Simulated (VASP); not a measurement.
# Au (a cell with a defect) in VASP: further runs

Runs on Au (a cell with a defect). Level: r2SCAN. Tasks: relaxation of the atoms, single point.

All numbers are computed with VASP 6.6.1; they aren't measurements. Logs are shortened: lines on timing, memory, paths and dates and some standing lists are left out, and cuts for length are marked.

## Step 1: The cell of the first run

The cell holds a defect, 26 atoms: a = 8.749 Å, b = 8.749 Å, c = 8.749 Å, α = 60.00°, β = 60.00°, γ = 60.00°.

## Step 2: Relaxation of the atoms, r2SCAN (atoms taken out)

POSCAR reads:

```
Au
1.0
   -6.1865695243      6.1865695243      0.0000000000
   -6.1865695243      0.0000000000      6.1865695243
    0.0000000000      6.1865695243      6.1865695243
Au
26
Direct
    0.3333333333      0.0000000000      0.0000000000
    0.0000000000      0.3333333333      0.0000000000
    0.0000000000      0.0000000000      0.3333333333
    0.6666666667      0.0000000000      0.0000000000
    0.3333333333      0.3333333333      0.0000000000
    0.3333333333      0.0000000000      0.3333333333
    0.0000000000      0.6666666667      0.0000000000
    0.0000000000      0.3333333333      0.3333333333
    0.0000000000      0.0000000000      0.6666666667
    0.6666666667      0.3333333333      0.0000000000
    0.6666666667      0.0000000000      0.3333333333
    0.3333333333      0.6666666667      0.0000000000
    0.3333333333      0.3333333333      0.3333333333
    0.3333333333      0.0000000000      0.6666666667
    0.0000000000      0.6666666667      0.3333333333
    0.0000000000      0.3333333333      0.6666666667
    0.6666666667      0.6666666667      0.0000000000
    0.6666666667      0.3333333333      0.3333333333
    0.6666666667      0.0000000000      0.6666666667
    0.3333333333      0.6666666667      0.3333333333
    0.3333333333      0.3333333333      0.6666666667
    0.0000000000      0.6666666667      0.6666666667
    0.6666666667      0.6666666667      0.3333333333
    0.6666666667      0.3333333333      0.6666666667
    0.3333333333      0.6666666667      0.6666666667
    0.6666666667      0.6666666667      0.6666666667
```

INCAR.step1 reads:

```
  PREC = Accurate
  ENCUT = 520
  ISMEAR = 0
  SIGMA = 0.1
  LREAL = Auto
  LASPH = True
  NELM = 100
  GGA = PE
  ALGO = Normal
  EDIFF = 1E-4
  LWAVE = True
  LCHARG = False
  LUSENCCL = False
```

INCAR.step2 reads:

```
  PREC = Accurate
  ENCUT = 520
  EDIFF = 1E-7
  ISMEAR = 0
  SIGMA = 0.1
  LREAL = Auto
  LASPH = True
  NELM = 100
  ALGO = Normal
  ISIF = 2
  LWAVE = False
  LCHARG = False
  METAGGA = R2SCAN
  LMIXTAU = True
  IBRION = 2
  NSW = 65
  EDIFFG = -0.025
  ISTART = 1
  LUSENCCL = False
```

KPOINTS reads:

```
Automatic mesh
0
Gamma
  4 4 4
```

Potentials or basis: VASP PAW PBE potentials, release 64 (Au).

Run with:

```sh
$ cat potpaw_PBE.64/Au/POTCAR > POTCAR
$ cp INCAR.step1 INCAR
$ mpirun -np 1 vasp_std > vasp.out
$ cp INCAR.step2 INCAR
$ mpirun -np 1 vasp_std > vasp.out
```

OUTCAR:

```text
PREC = Accurate
   ENCUT = 520
   EDIFF = 1E-7
   ISMEAR = 0
   LREAL = Auto
   LASPH = True
   NELM = 100
   ISIF = 2
   METAGGA = R2SCAN
   IBRION = 2
   NSW = 65
   EDIFFG = -0.025
   ISTART = 1

 ion  position               nearest neighbor table
   1  0.333  0.000  0.000-   2 2.92   3 2.92   5 2.92   6 2.92  12 2.92  14 2.92  20 2.92  21 2.92
                            17 2.92  19 2.92   4 2.92
   2  0.000  0.333  0.000-   1 2.92   3 2.92   5 2.92   8 2.92  10 2.92  16 2.92  18 2.92  21 2.92
                            17 2.92  22 2.92   7 2.92
   3  0.000  0.000  0.333-   1 2.92   2 2.92   6 2.92   8 2.92  11 2.92  15 2.92  18 2.92  20 2.92
                            19 2.92  22 2.92   9 2.92
   4  0.667  0.000  0.000-   7 2.92   9 2.92  10 2.92  11 2.92  17 2.92  19 2.92  23 2.92  24 2.92
                             5 2.92   6 2.92   1 2.92
   5  0.333  0.333  0.000-   1 2.92   2 2.92   6 2.92   8 2.92  13 2.92  21 2.92   7 2.92   4 2.92
                            24 2.92  25 2.92  10 2.92  12 2.92
   6  0.333  0.000  0.333-   1 2.92   3 2.92   5 2.92   8 2.92  13 2.92  20 2.92   4 2.92   9 2.92
                            23 2.92  25 2.92  14 2.92  11 2.92
   7  0.000  0.667  0.000-   4 2.92   9 2.92  12 2.92  15 2.92  17 2.92  22 2.92  23 2.92  25 2.92
                             8 2.92   5 2.92   2 2.92
   8  0.000  0.333  0.333-   2 2.92   3 2.92   5 2.92   6 2.92  13 2.92  18 2.92   7 2.92   9 2.92
                            23 2.92  24 2.92  16 2.92  15 2.92
   9  0.000  0.000  0.667-   4 2.92   7 2.92  14 2.92  16 2.92  19 2.92  22 2.92  24 2.92  25 2.92
[... 21 lines left out ...]
  20  0.333  0.667  0.333-   1 2.92   3 2.92   6 2.92  12 2.92  15 2.92  17 2.92  22 2.92  18 2.92
                            21 2.92  13 2.92  23 2.92  25 2.92
  21  0.333  0.333  0.667-   1 2.92   2 2.92   5 2.92  14 2.92  16 2.92  19 2.92  22 2.92  13 2.92
                            20 2.92  18 2.92  24 2.92  25 2.92
  22  0.000  0.667  0.667-   7 2.92   9 2.92  17 2.92  19 2.92  25 2.92  26 2.92  20 2.92  21 2.92
                             2 2.92   3 2.92  15 2.92  16 2.92
  23  0.667  0.667  0.333-   4 2.92   7 2.92  11 2.92  15 2.92  17 2.92   8 2.92   6 2.92  18 2.92
                            20 2.92  24 2.92  25 2.92  26 2.92
  24  0.667  0.333  0.667-   4 2.92   9 2.92  10 2.92  16 2.92  19 2.92   5 2.92   8 2.92  18 2.92
                            21 2.92  23 2.92  25 2.92  26 2.92
  25  0.333  0.667  0.667-   7 2.92   9 2.92  12 2.92  14 2.92  22 2.92   6 2.92   5 2.92  21 2.92
                            20 2.92  23 2.92  24 2.92  26 2.92
  26  0.667  0.667  0.667-  17 2.92  19 2.92  22 2.92  14 2.92  15 2.92  16 2.92  10 2.92  11 2.92
                            12 2.92  23 2.92  24 2.92  25 2.92

  LATTYP: Found a face centered cubic cell.
 ALAT       =    12.3731390486

  Lattice vectors:

 A1 = (  -6.1865695243,   6.1865695243,   0.0000000000)
 A2 = (  -6.1865695243,   0.0000000000,   6.1865695243)
 A3 = (   0.0000000000,   6.1865695243,   6.1865695243)

Analysis of symmetry for initial positions (statically):
=====================================================================
 Subroutine PRICEL returns:
 Original cell was already a primitive cell.

 Routine SETGRP: Setting up the symmetry group for a
 face centered cubic supercell.

 Subroutine GETGRP returns: Found 48 space group operations
 (whereof 48 operations were pure point group operations)
 out of a pool of 48 trial point group operations.

The static configuration has the point symmetry O_h .

Analysis of symmetry for dynamics (positions and initial velocities):
=====================================================================
 Subroutine PRICEL returns:
 Original cell was already a primitive cell.

 Routine SETGRP: Setting up the symmetry group for a
 face centered cubic supercell.

 Subroutine GETGRP returns: Found 48 space group operations
 (whereof 48 operations were pure point group operations)
 out of a pool of 48 trial point group operations.

The dynamic configuration has the point symmetry O_h .

 Subroutine INISYM returns: Found 48 space group operations
 (whereof 48 operations are pure point group operations),
 and found     1 'primitive' translations

----------------------------------------------------------------------------------------

                                     Primitive cell

  volume of cell :     473.5651

  direct lattice vectors                    reciprocal lattice vectors
    -6.186569524  6.186569524  0.000000000    -0.080820235  0.080820235 -0.080820235
    -6.186569524  0.000000000  6.186569524    -0.080820235 -0.080820235  0.080820235
     0.000000000  6.186569524  6.186569524     0.080820235  0.080820235  0.080820235

[... 73 lines left out ...]
     0.020205059  0.020205059  0.020205059     0.000000000  0.000000000  0.250000000

  Length of vectors
     0.034996188  0.034996188  0.034996188

[... 24 lines left out ...]
   NGX,Y,Z   is equivalent  to a cutoff of  13.30, 13.30, 13.30 a.u.
   NGXF,Y,Z  is equivalent  to a cutoff of  26.60, 26.60, 26.60 a.u.
 SYSTEM =  unknown system
   PREC   = accura    normal or accurate (medium, high low for compatibility)
   ISTART =      1    job   : 0-new  1-cont  2-samecut
   ICHARG =      0    charge: 1-file 2-atom 10-const
   ISPIN  =      1    spin polarized calculation?
   LNONCOLLINEAR =      F non collinear calculations
   LSORBIT =      F    spin-orbit coupling
   LASPH  =      T    aspherical Exc in radial PAW
   ENCUT  =  520.0 eV  38.22 Ry    6.18 a.u.  16.27 16.27 16.27*2*pi/ulx,y,z
   NELM   =    100;   NELMIN=  2; NELMDL=  0     # of ELM steps
   EDIFF  = 0.1E-06   stopping-criterion for ELM
   LREAL  =      T    real-space projection
   EDIFFG = -.3E-01   stopping-criterion for IOM
   NSW    =     65    number of steps for IOM
   IBRION =      2    ionic relax: 0-MD 1-quasi-New 2-CG
   NFREE  =      1    steps in history (QN), initial steepest desc. (CG)
   ISIF   =      2    stress and relaxation
   ISYM   =      2    0-nonsym 1-usesym 2-fastsym
   POTIM  = 0.5000    time-step for ionic-motion
   TEBEG  =    0.0;   TEEND  =   0.0 temperature during run
   PSTRESS=    0.0 pullay stress
   NELECT =     286.0000    total number of electrons
   NUPDOWN=      -1.0000    fix difference up-down
   EMIN   =  10.00;   EMAX   =-10.00  energy-range for DOS
   EFERMI =   0.00;   METHOD = LEGACY
   ISMEAR =     0;   SIGMA  =   0.10  broadening in eV -4-tet -1-fermi 0-gaus
   EFERMI_NEDOS =   21; number of points for ismear=-14 and -15
   IALGO  =     38    algorithm
   IMIX   =      4    mixing-type and parameters
     AMIX     =   0.40;   BMIX     =  1.00
     AMIX_MAG =   1.60;   BMIX_MAG =  1.00
  volume/ion in A,a.u.               =      18.21       122.91
  Fermi-wavevector in a.u.,A,eV,Ry     =   1.383790  2.614984 26.053464  1.914876
  Thomas-Fermi vector in A             =   2.508355
   LORBIT       =      0    0 simple, 1 ext, 2 COOP (PROOUT), +10 PAW based schemes
   METAGGA = R2SCAN    functional components
   LHFCALC =     F    Hartree Fock is set to
   AEXX    =    0.0000 exact exchange contribution
   IVDW    =     0    specifies the selected vdW correction
   LEPSILON=     F    determine dielectric tensor
   LRPA    =     F    only Hartree local field effects (RPA)
 conjugate gradient relaxation of ions
 non-spin polarized calculation
 Gauss-broadening in eV      SIGMA  =   0.10
  energy-cutoff  :      520.00
  volume of cell :      473.57
 maximum number of plane-waves:     12776
 NGX is ok and might be reduce to    70

--------------------------------------- Ionic step        1  -------------------------------------------

 number of electron     286.0000007 magnetization

 Free energy of the ion-electron system (eV)
  ---------------------------------------------------
  ext. energy  EPLUGINS =         0.00000000
  ---------------------------------------------------
  free energy    TOTEN  =     -1314.68660995 eV

  energy without entropy =    -1314.62908173  energy(sigma->0) =    -1314.65784584

------------------------ aborting loop because EDIFF is reached ----------------------------------------

  FORCE on cell =-STRESS in cart. coord.  units (eV):
  Direction    XX          YY          ZZ          XY          YZ          ZX
  --------------------------------------------------------------------------------------
  -------------------------------------------------------------------------------------
  Total       -4.3100552     -4.3100552     -4.3100552      0.0000000     -0.0000000      0.0000000
  in kB      -14.5818869    -14.5818869    -14.5818869      0.0000000     -0.0000000      0.0000000
  external PRESSURE =     -14.5818869 kB  Pullay stress =       0.0000000 kB
[... 347 lines left out ...]
--------------------------------------- Ionic step        7  -------------------------------------------

 number of electron     286.0000016 magnetization

 Free energy of the ion-electron system (eV)
  ---------------------------------------------------
  ext. energy  EPLUGINS =         0.00000000
  ---------------------------------------------------
  free energy    TOTEN  =     -1314.85516990 eV

  energy without entropy =    -1314.79979136  energy(sigma->0) =    -1314.82748063

 E-fermi :   8.2422     XC(G=0): -13.1291

 val. band max:        8.2210092074   @ k =   0.5000   0.2500   0.0000
 cond. band min:       8.2979626784   @ k =   0.5000   0.5000   0.0000
 fundamental gap:      0.0769534710
 Fermi energy:         8.2422425185

 k-point     1 :       0.0000    0.0000    0.0000
  band No.  band energies     occupation
      1      -1.2511      2.00000
      2       0.9154      2.00000
      3       0.9315      2.00000
      4       0.9315      2.00000
      5       0.9315      2.00000
      6       1.0972      2.00000
[... 1253 lines left out ...]
    154      10.6441      0.00000
    155      10.9204      0.00000
 [bands above 155 left out]

------------------------ aborting loop because EDIFF is reached ----------------------------------------

  FORCE on cell =-STRESS in cart. coord.  units (eV):
  Direction    XX          YY          ZZ          XY          YZ          ZX
  --------------------------------------------------------------------------------------
  -------------------------------------------------------------------------------------
  Total       -5.5743768     -5.5743768     -5.5743768      0.0000000     -0.0000000      0.0000000
  in kB      -18.8593715    -18.8593715    -18.8593715      0.0000000     -0.0000000      0.0000000
  external PRESSURE =     -18.8593715 kB  Pullay stress =       0.0000000 kB
[... 41 lines left out ...]
  FREE ENERGIE OF THE ION-ELECTRON SYSTEM (eV)
  ---------------------------------------------------
  free  energy   TOTEN  =     -1314.8551698995 eV

  energy  without entropy=    -1314.7997913557  energy(sigma->0) =    -1314.82748063

 reached required accuracy - stopping structural energy minimisation
```

Wall time 33 min (1 × NVIDIA H100 80GB with 1 thread of AMD EPYC 7R13 (Zen 3), shared host); peak memory 1.9 GiB.

What came out:

```
Free energy                  : -1314.8552 eV
Energy gained by relaxing    : 6.5 meV/atom
Ionic steps                  : 7
Pressure after relaxing      : -1.9 GPa
Largest force after relaxing : 0.013 eV/Å
Band gap on the k mesh       : zero (bands 143 and 144 overlap by 2.46 eV)
```

Forces on the atoms (eV/Å):
```
Au   0.004 -0.004  0.000
Au   0.004  0.000 -0.004
Au   0.000 -0.004 -0.004
Au  -0.004  0.004  0.000
Au   0.003  0.003  0.003
Au  -0.003 -0.003  0.003
Au  -0.004  0.000  0.004
Au  -0.003  0.003 -0.003
Au   0.000  0.004  0.004
Au   0.000  0.004 -0.004
Au  -0.004  0.000 -0.004
Au   0.000 -0.004  0.004
Au   0.003 -0.003 -0.003
Au   0.004  0.000  0.004
Au  -0.004 -0.004  0.000
Au   0.004  0.004  0.000
Au  -0.003 -0.003 -0.003
Au   0.000  0.000 -0.013
Au   0.003  0.003 -0.003
Au   0.000 -0.013  0.000
Au   0.013  0.000  0.000
Au   0.003 -0.003  0.003
Au  -0.013  0.000  0.000
Au   0.000  0.013  0.000
Au   0.000  0.000  0.013
Au  -0.003  0.003  0.003
```

Step by step:
| step | energy change (eV) | largest force (eV/Å) | pressure (GPa) |
| --- | --- | --- | --- |
| 1 | 0.0000 | 0.4459 | -1.46 |
| 2 | -0.0998 | 0.2833 | -1.69 |
| 3 | -0.1639 | 0.1125 | -1.86 |
| 4 | -0.1650 | 0.0933 | -1.86 |
| 5 | -0.1649 | 0.0886 | -1.86 |
| 6 | -0.1677 | 0.0425 | -1.87 |
| 7 | -0.1686 | 0.0132 | -1.89 |

Final structure:
```cif
data_structure
_symmetry_space_group_name_H-M 'P 1'
_symmetry_Int_Tables_number 1
_cell_length_a 8.7491
_cell_length_b 8.7491
_cell_length_c 8.7491
_cell_angle_alpha 60.000
_cell_angle_beta 60.000
_cell_angle_gamma 60.000
_cell_volume 473.57
loop_
_atom_site_label
_atom_site_type_symbol
_atom_site_fract_x
_atom_site_fract_y
_atom_site_fract_z
_atom_site_occupancy
Au1 Au 0.32641 0.00000 0.00000 1
Au2 Au 0.00000 0.32641 0.00000 1
Au3 Au 0.00000 0.00000 0.32641 1
Au4 Au 0.67359 0.00000 0.00000 1
Au5 Au 0.33301 0.33301 0.00097 1
Au6 Au 0.33301 0.00097 0.33301 1
Au7 Au 0.00000 0.67359 0.00000 1
Au8 Au 0.00097 0.33301 0.33301 1
Au9 Au 0.00000 0.00000 0.67359 1
Au10 Au 0.67359 0.32641 0.00000 1
Au11 Au 0.67359 0.00000 0.32641 1
Au12 Au 0.32641 0.67359 0.00000 1
Au13 Au 0.33301 0.33301 0.33301 1
Au14 Au 0.32641 0.00000 0.67359 1
Au15 Au 0.00000 0.67359 0.32641 1
Au16 Au 0.00000 0.32641 0.67359 1
Au17 Au 0.66699 0.66699 0.99903 1
Au18 Au 0.66740 0.33260 0.33260 1
Au19 Au 0.66699 0.99903 0.66699 1
Au20 Au 0.33260 0.66740 0.33260 1
Au21 Au 0.33260 0.33260 0.66740 1
Au22 Au 0.99903 0.66699 0.66699 1
Au23 Au 0.66740 0.66740 0.33260 1
Au24 Au 0.66740 0.33260 0.66740 1
Au25 Au 0.33260 0.66740 0.66740 1
Au26 Au 0.66699 0.66699 0.66699 1
```

Levels at points of the mesh, in eV from the Fermi level:
```tsv
k point	band 140	band 141	band 142	band 143	band 144	band 145	band 146	band 147	band 148	band 149
(0.00, 0.00, 0.00)	-2.35	-2.35	-2.35	-2.31	-2.26	-2.25	2.34	2.34	2.34	2.67
(0.50, 0.00, 0.00)	-0.44	-0.41	-0.18	-0.16	-0.16	-0.08	1.24	1.24	1.35	1.45
(0.50, 0.50, 0.00)	-0.04	0.06	0.06	0.09	0.25	0.73	0.73	0.81	0.86	0.97
```

Caveat: the cell differs from its parent crystal (atoms taken out); the PAW data sets were made with another functional, which shifts forces and pressure a little; spin-orbit coupling is left out, which moves the levels of the heavy elements.

## Step 3: Single point, r2SCAN (atoms taken out, then relaxed in part)

POSCAR reads:

```
Au
1.0
   -6.1865695243      6.1865695243      0.0000000000
   -6.1865695243      0.0000000000      6.1865695243
    0.0000000000      6.1865695243      6.1865695243
Au
26
Direct
    0.3262650547      0.0000000000      0.0000000000
    0.0000000000      0.3262650547      0.0000000000
    0.0000000000      0.0000000000      0.3262650547
    0.6737349453      0.0000000000      0.0000000000
    0.3330045478      0.3330045478      0.0009863567
    0.3330045478      0.0009863567      0.3330045478
    0.0000000000      0.6737349453      0.0000000000
    0.0009863567      0.3330045478      0.3330045478
    0.0000000000      0.0000000000      0.6737349453
    0.6737349453      0.3262650547      0.0000000000
    0.6737349453      0.0000000000      0.3262650547
    0.3262650547      0.6737349453      0.0000000000
    0.3330045478      0.3330045478      0.3330045478
    0.3262650547      0.0000000000      0.6737349453
    0.0000000000      0.6737349453      0.3262650547
    0.0000000000      0.3262650547      0.6737349453
    0.6669954522      0.6669954522     -0.0009863567
    0.6675316303      0.3324683697      0.3324683697
    0.6669954522     -0.0009863567      0.6669954522
    0.3324683697      0.6675316303      0.3324683697
    0.3324683697      0.3324683697      0.6675316303
   -0.0009863567      0.6669954522      0.6669954522
    0.6675316303      0.6675316303      0.3324683697
    0.6675316303      0.3324683697      0.6675316303
    0.3324683697      0.6675316303      0.6675316303
    0.6669954522      0.6669954522      0.6669954522
```

INCAR.step1 reads:

```
SYSTEM = Au
  PREC = Accurate
  ENCUT = 520
  ISMEAR = 0
  SIGMA = 0.1
  LREAL = Auto
  LASPH = .TRUE.
  NELM = 60
  NBANDS = 162
  GGA = PE
  ALGO = Normal
  EDIFF = 1E-4
  LWAVE = .TRUE.
  LCHARG = .FALSE.
  KPAR = 4
```

INCAR.step2 reads:

```
SYSTEM = Au
  PREC = Accurate
  ENCUT = 520
  EDIFF = 1E-7
  ISMEAR = 0
  SIGMA = 0.1
  LREAL = Auto
  LASPH = .TRUE.
  NELM = 60
  ALGO = Normal
  ISIF = 2
  LWAVE = .FALSE.
  LCHARG = .FALSE.
  METAGGA = R2SCAN
  LMIXTAU = .TRUE.
  NBANDS = 162
  ISTART = 1
  KPAR = 4
```

KPOINTS reads:

```
regular mesh
0
G
  4 4 4
  0 0 0
```

Potentials or basis: VASP PAW PBE potentials, release 64 (Au).

Run with:

```sh
$ cat potpaw_PBE.64/Au/POTCAR > POTCAR
$ cp INCAR.step1 INCAR
$ mpirun -np 4 vasp_std > vasp.out
$ cp INCAR.step2 INCAR
$ mpirun -np 4 vasp_std > vasp.out
```

Wall time 38 min (4 MPI ranks of Oxide Virtual Turin-like, shared host); peak memory 1.1 GiB.

It converged, with:

| Quantity | Value |
| --- | --- |
| Free energy | -1314.8552 eV |
| Pressure | -1.9 GPa |
| Largest force | 0.004 eV/Å |
| Band gap on the k mesh | zero (bands 143 and 144 overlap by 2.46 eV) |

Forces in eV/Å, atoms in the order of the input:
```
Au  -0.003  0.003  0.000
Au  -0.003  0.000  0.003
Au   0.000  0.003  0.003
Au   0.003 -0.003  0.000
Au   0.002  0.002  0.002
Au  -0.002 -0.002  0.002
Au   0.003  0.000 -0.003
Au  -0.002  0.002 -0.002
Au   0.000 -0.003 -0.003
Au   0.000 -0.003  0.003
Au   0.003  0.000  0.003
Au   0.000  0.003 -0.003
Au   0.002 -0.002 -0.002
Au  -0.003  0.000 -0.003
Au   0.003  0.003  0.000
Au  -0.003 -0.003  0.000
Au  -0.002 -0.002 -0.002
Au   0.000  0.000  0.003
Au   0.002  0.002 -0.002
Au   0.000  0.003  0.000
Au  -0.003  0.000  0.000
Au   0.002 -0.002  0.002
Au   0.003  0.000  0.000
Au   0.000 -0.003  0.000
Au   0.000  0.000 -0.003
Au  -0.002  0.002  0.002
```

Levels at points of the mesh, in eV from the Fermi level:
| k point | band 142 | band 143 | band 144 | band 145 | band 146 | band 147 |
| --- | --- | --- | --- | --- | --- | --- |
| (0.00, 0.00, 0.00) | -2.35 | -2.30 | -2.26 | -2.26 | 2.34 | 2.34 |
| (0.50, 0.00, 0.00) | -0.18 | -0.16 | -0.16 | -0.08 | 1.24 | 1.24 |
| (0.50, 0.50, 0.00) | 0.06 | 0.09 | 0.25 | 0.73 | 0.73 | 0.81 |

Caveat: the cell differs from its parent crystal (atoms taken out, then relaxed in part); the PAW data sets were made with another functional, which shifts forces and pressure a little; spin-orbit coupling is left out, which moves the levels of the heavy elements.

The gap in the log of VASP goes by the Fermi energy; the results here count the filled bands.